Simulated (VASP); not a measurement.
# ScPd (R3m) in VASP: further runs

The runs below take ScPd through electric field gradients, with LDA.

Program: VASP 6.6.1. These are calculated values, not measurements. Logs are shortened: lines on timing, memory, paths and dates and some standing lists are left out, and cuts for length are marked.

## 1. The cell of the first run

The structure is trigonal, space group R3m (No. 160). Conventional cell: a = 4.643 Å, b = 4.643 Å, c = 5.686 Å, α = 90.00°, β = 90.00°, γ = 120.00°. Sc (site symmetry 3m) has 4 Pd at 2.16 to 2.69 Å within 2.9 Å. Pd (site symmetry 3m) has 4 Sc at 2.16 to 2.69 Å within 2.9 Å.

## 2. Electric field gradients, LDA (shortest bond scaled by 0.76)

INCAR

```
ALGO = Normal
EDIFF = 1E-8
ENCUT = 470
GGA = CA
GGA_COMPAT = False
ISIF = 2
ISMEAR = -1
LASPH = True
LCHARG = False
LEFG = True
LREAL = False
LWAVE = False
NBANDS = 22
NELM = 120
PREC = Accurate
SIGMA = 0.05
```

KPOINTS

```
k-points
0
Gamma
  9 9 9
```

POSCAR

```
ScPd
1.0
    3.2830000000      0.0000000000      0.0000000000
    0.0000000000      3.2830000000      0.0000000000
    0.0000000000      0.0000000000      3.2830000000
Sc Pd
1 1
Direct
    0.4400000000      0.4400000000      0.4400000000
    0.0600000000      0.0600000000      0.0600000000
```

Potentials or basis: VASP PAW LDA potentials, release 64 (Sc_sv, Pd_sv_GW).

On the command line:

```bash
> cat potpaw_LDA.64/Sc_sv/POTCAR potpaw_LDA.64/Pd_sv_GW/POTCAR > POTCAR
> mpirun -np 1 vasp_std > vasp.out
```

OUTCAR:

```text
EDIFF = 1E-8
   ENCUT = 470
   GGA = CA
   ISIF = 2
   ISMEAR = -1
   LASPH = True
   LREAL = False
   NELM = 120
   PREC = Accurate

 ion  position               nearest neighbor table
   1  0.440  0.440  0.440-   2 2.16   2 2.69   2 2.69   2 2.69
   2  0.060  0.060  0.060-   1 2.16   1 2.69   1 2.69   1 2.69

  LATTYP: Found a simple cubic cell.
 ALAT       =     3.2830000000

  Lattice vectors:

 A1 = (   3.2830000000,   0.0000000000,   0.0000000000)
 A2 = (   0.0000000000,   3.2830000000,   0.0000000000)
 A3 = (   0.0000000000,   0.0000000000,   3.2830000000)

Analysis of symmetry for initial positions (statically):
=====================================================================
 Subroutine PRICEL returns:
 Original cell was already a primitive cell.

 Routine SETGRP: Setting up the symmetry group for a
 simple cubic supercell.

 Subroutine GETGRP returns: Found  6 space group operations
 (whereof  6 operations were pure point group operations)
 out of a pool of 48 trial point group operations.

The static configuration has the point symmetry C_3v.

Analysis of symmetry for dynamics (positions and initial velocities):
=====================================================================
 Subroutine PRICEL returns:
 Original cell was already a primitive cell.

 Routine SETGRP: Setting up the symmetry group for a
 simple cubic supercell.

 Subroutine GETGRP returns: Found  6 space group operations
 (whereof  6 operations were pure point group operations)
 out of a pool of 48 trial point group operations.

The dynamic configuration has the point symmetry C_3v.

 Subroutine INISYM returns: Found  6 space group operations
 (whereof  6 operations are pure point group operations),
 and found     1 'primitive' translations

----------------------------------------------------------------------------------------

                                     Primitive cell

  volume of cell :      35.3845

  direct lattice vectors                    reciprocal lattice vectors
     3.283000000  0.000000000  0.000000000     0.304599452  0.000000000  0.000000000
     0.000000000  3.283000000  0.000000000     0.000000000  0.304599452  0.000000000
     0.000000000  0.000000000  3.283000000     0.000000000  0.000000000  0.304599452

  length of vectors
     3.283000000  3.283000000  3.283000000     0.304599452  0.304599452  0.304599452

  position of ions in fractional coordinates (direct lattice)
     0.440000000  0.440000000  0.440000000
     0.060000000  0.060000000  0.060000000

  ion indices of the primitive-cell ions
   primitive index   ion index
                 1           1
                 2           2

----------------------------------------------------------------------------------------

 KPOINTS: k-points

Automatic generation of k-mesh.
 Grid dimensions read from file:
 generate k-points for:    9    9    9

 Generating k-lattice:

  Cartesian coordinates                     Fractional coordinates (reciprocal lattice)
     0.033844384  0.000000000  0.000000000     0.111111111  0.000000000  0.000000000
     0.000000000  0.033844384  0.000000000     0.000000000  0.111111111  0.000000000
     0.000000000  0.000000000  0.033844384     0.000000000  0.000000000  0.111111111

  Length of vectors
     0.033844384  0.033844384  0.033844384

  Shift w.r.t. Gamma in fractional coordinates (k-lattice)
     0.000000000  0.000000000  0.000000000

 Subroutine IBZKPT returns following result:
 ===========================================

 Found     85 irreducible k-points:

 Following reciprocal coordinates:
            Coordinates               Weight
  0.000000  0.000000  0.000000      1.000000
  0.111111  0.000000  0.000000      6.000000
  0.222222  0.000000  0.000000      6.000000
  0.333333  0.000000  0.000000      6.000000
  0.444444  0.000000  0.000000      6.000000
  0.111111  0.111111  0.000000      6.000000
[... 16 lines left out ...]
 -0.333333  0.444444  0.000000     12.000000
  0.444444  0.444444  0.000000      6.000000
 [... further k-points ...]
   k-points           NKPTS =     85   k-points in BZ     NKDIM =     85   number of bands    NBANDS=     22
   number of dos      NEDOS =    301   number of ions     NIONS =      2
   total plane-waves  NPLWV =  13824
   dimension x,y,z NGX =    24 NGY =   24 NGZ =   24
   dimension x,y,z NGXF=    48 NGYF=   48 NGZF=   48
   ions per type =               1   1
   NGX,Y,Z   is equivalent  to a cutoff of  12.15, 12.15, 12.15 a.u.
   NGXF,Y,Z  is equivalent  to a cutoff of  24.31, 24.31, 24.31 a.u.
 SYSTEM =  unknown system
   PREC   = accura    normal or accurate (medium, high low for compatibility)
   ISTART =      0    job   : 0-new  1-cont  2-samecut
   ICHARG =      2    charge: 1-file 2-atom 10-const
   ISPIN  =      1    spin polarized calculation?
   LNONCOLLINEAR =      F non collinear calculations
   LSORBIT =      F    spin-orbit coupling
   LASPH  =      T    aspherical Exc in radial PAW
   ENCUT  =  470.0 eV  34.54 Ry    5.88 a.u.   5.80  5.80  5.80*2*pi/ulx,y,z
   NELM   =    120;   NELMIN=  2; NELMDL= -5     # of ELM steps
   EDIFF  = 0.1E-07   stopping-criterion for ELM
   LREAL  =      F    real-space projection
   EDIFFG = 0.1E-06   stopping-criterion for IOM
   NSW    =      0    number of steps for IOM
   IBRION =     -1    ionic relax: 0-MD 1-quasi-New 2-CG
   NFREE  =      0    steps in history (QN), initial steepest desc. (CG)
   ISIF   =      2    stress and relaxation
   ISYM   =      2    0-nonsym 1-usesym 2-fastsym
   POTIM  = 0.5000    time-step for ionic-motion
   TEBEG  =    0.0;   TEEND  =   0.0 temperature during run
   PSTRESS=    0.0 pullay stress
   NELECT =      29.0000    total number of electrons
   NUPDOWN=      -1.0000    fix difference up-down
   EMIN   =  10.00;   EMAX   =-10.00  energy-range for DOS
   EFERMI =   0.00;   METHOD = LEGACY
   ISMEAR =    -1;   SIGMA  =   0.05  broadening in eV -4-tet -1-fermi 0-gaus
   EFERMI_NEDOS =   21; number of points for ismear=-14 and -15
   IALGO  =     38    algorithm
   IMIX   =      4    mixing-type and parameters
     AMIX     =   0.40;   BMIX     =  1.00
     AMIX_MAG =   1.60;   BMIX_MAG =  1.00
  volume/ion in A,a.u.               =      17.69       119.39
  Fermi-wavevector in a.u.,A,eV,Ry     =   1.532039  2.895135 31.934845  2.347145
  Thomas-Fermi vector in A             =   2.639301
   LORBIT       =      0    0 simple, 1 ext, 2 COOP (PROOUT), +10 PAW based schemes
   GGA     = CA    functional components
   LHFCALC =     F    Hartree Fock is set to
   AEXX    =    0.0000 exact exchange contribution
   IVDW    =     0    specifies the selected vdW correction
   LEPSILON=     F    determine dielectric tensor
   LRPA    =     F    only Hartree local field effects (RPA)
 non-spin polarized calculation
  energy-cutoff  :      470.00
  volume of cell :       35.38
 maximum number of plane-waves:       831
   NGX = 11   NGY = 11   NGZ = 11

 number of electron      28.9999999 magnetization

 Free energy of the ion-electron system (eV)
  ---------------------------------------------------
  ext. energy  EPLUGINS =         0.00000000
  ---------------------------------------------------
  free energy    TOTEN  =       -12.55376390 eV

  energy without entropy =      -12.54132656  energy(sigma->0) =      -12.54754523

 E-fermi :   6.5847     XC(G=0): -12.0571

 val. band max:        6.5657412905   @ k =   0.4444   0.4444   0.2222
 cond. band min:       6.5912648045   @ k =  -0.4444   0.2222   0.3333
 fundamental gap:      0.0255235140
 Fermi energy:         6.5846941607

 k-point     1 :       0.0000    0.0000    0.0000
  band No.  band energies     occupation
      1     -78.2656      2.00000
      2     -44.5429      2.00000
      3     -44.1793      2.00000
      4     -44.1793      2.00000
      5     -42.1639      2.00000
      6     -21.2745      2.00000
[... 14 lines left out ...]
     21      15.6915      0.00000
     22      15.6915      0.00000

 k-point     2 :       0.1111    0.0000    0.0000
  band No.  band energies     occupation
      1     -78.2655      2.00000
      2     -44.5447      2.00000
      3     -44.1825      2.00000
      4     -44.1793      2.00000
      5     -42.1600      2.00000
      6     -21.2842      2.00000
[... 14 lines left out ...]
     21      15.8608      0.00000
     22      16.0873      0.00000
[... 523 lines left out ...]
     21      14.0200      0.00000
     22      15.9352      0.00000

 k-point    24 :       0.4444    0.4444    0.0000
  band No.  band energies     occupation
      1     -78.2626      2.00000
      2     -44.5620      2.00000
      3     -44.2092      2.00000
      4     -44.1870      2.00000
      5     -42.1220      2.00000
      6     -21.4284      2.00000
[... 14 lines left out ...]
     21      13.8994      0.00000
     22      14.4899      0.00000

 [... further k-points ...]

------------------------ aborting loop because EDIFF is reached ----------------------------------------

  FORCE on cell =-STRESS in cart. coord.  units (eV):
  Direction    XX          YY          ZZ          XY          YZ          ZX
  --------------------------------------------------------------------------------------
  -------------------------------------------------------------------------------------
  Total        2.3026967      2.3026967      2.3026967      1.9176948      1.9176948      1.9176948
  in kB      104.2640687    104.2640687    104.2640687     86.8315246     86.8315246     86.8315246
  external PRESSURE =     104.2640687 kB  Pullay stress =       0.0000000 kB

 VOLUME and BASIS-vectors are now :
 -----------------------------------------------------------------------------
  energy-cutoff  :      470.00
  volume of cell :       35.38
      direct lattice vectors                 reciprocal lattice vectors
     3.283000000  0.000000000  0.000000000     0.304599452  0.000000000  0.000000000
     0.000000000  3.283000000  0.000000000     0.000000000  0.304599452  0.000000000
     0.000000000  0.000000000  3.283000000     0.000000000  0.000000000  0.304599452

 POSITION                                       TOTAL-FORCE (eV/Angst)
 -----------------------------------------------------------------------------------
      1.44452      1.44452      1.44452         2.494360      2.494360      2.494360
      0.19698      0.19698      0.19698        -2.494360     -2.494360     -2.494360
 -----------------------------------------------------------------------------------
    total drift:                                0.000896      0.000896      0.000895

  FREE ENERGIE OF THE ION-ELECTRON SYSTEM (eV)
  ---------------------------------------------------
  free  energy   TOTEN  =       -12.5537639003 eV

  energy  without entropy=      -12.5413265607  energy(sigma->0) =      -12.54754523

 Electric field gradients (V/A^2)
---------------------------------------------------------------------
 ion       V_xx      V_yy      V_zz      V_xy      V_xz      V_yz
---------------------------------------------------------------------
   1       0.000     0.000    -0.000     5.917     5.917     5.917
   2      -0.000     0.000    -0.000    58.672    58.672    58.672
---------------------------------------------------------------------

 Electric field gradients after diagonalization (V/A^2)
 (convention: |V_zz| > |V_xx| > |V_yy|)
----------------------------------------------------------------------
 ion       V_xx      V_yy      V_zz     asymmetry (V_yy - V_xx)/ V_zz
----------------------------------------------------------------------
   1      -5.917    -5.917    11.834       0.000
   2     -58.672   -58.672   117.344       0.000
----------------------------------------------------------------------

           NMR quadrupolar parameters

 Cq : quadrupolar parameter    Cq=e*Q*V_zz/h
 eta: asymmetry parameters     (V_yy - V_xx)/ V_zz
 Q  : nuclear electric quadrupole moment in mb (millibarn)
----------------------------------------------------------------------
 ion       Cq(MHz)       eta       Q (mb)
----------------------------------------------------------------------
   1       0.029       0.000       1.000
   2       0.284       0.000       1.000
----------------------------------------------------------------------
```

Run time: 22 s. Hardware: 1 thread of AMD EPYC 9R45 (Zen 5), shared host; peak memory 0.16 GiB.

Results:

```
Free energy                             : -12.5538 eV
Pressure                                : 10.4 GPa
Largest force                           : 4.320 eV/Å
Band gap on the k mesh                  : zero (an odd number of electrons rules out a gap without spin polarisation)
Largest electric field gradient by atom : Sc +11.8; Pd +117.3 V/Å²
```

Forces on the atoms (eV/Å):
```
Sc   2.494  2.494  2.494
Pd  -2.494 -2.494 -2.494
```

Levels at points of the mesh, in eV from the Fermi level:
```tsv
k point	band 11	band 12	band 13	band 14	band 15	band 16	band 17	band 18
(0.00, 0.00, 0.00)	-5.13	-3.80	-3.15	-3.15	0.80	0.80	3.14	3.14
```

Electric field gradients, principal values (V/Å²):
```
atom    least   middle  greatest (by size)
1 Sc   -5.917   -5.917              11.834
2 Pd  -58.672  -58.672             117.344
```

Caveat: the cell differs from its parent crystal (shortest bond scaled by 0.76); the cell stands under pressure; without QUAD_EFG the Cq values of the log hold for a quadrupole moment of 1 mb, not for the nuclei; forces of over 1 eV/Å act on the atoms, so gaps and moduli don't describe the material at rest.

(Part 1 of 2 ends here.)

The gap in the log of VASP goes by the Fermi energy; the results here count the filled bands.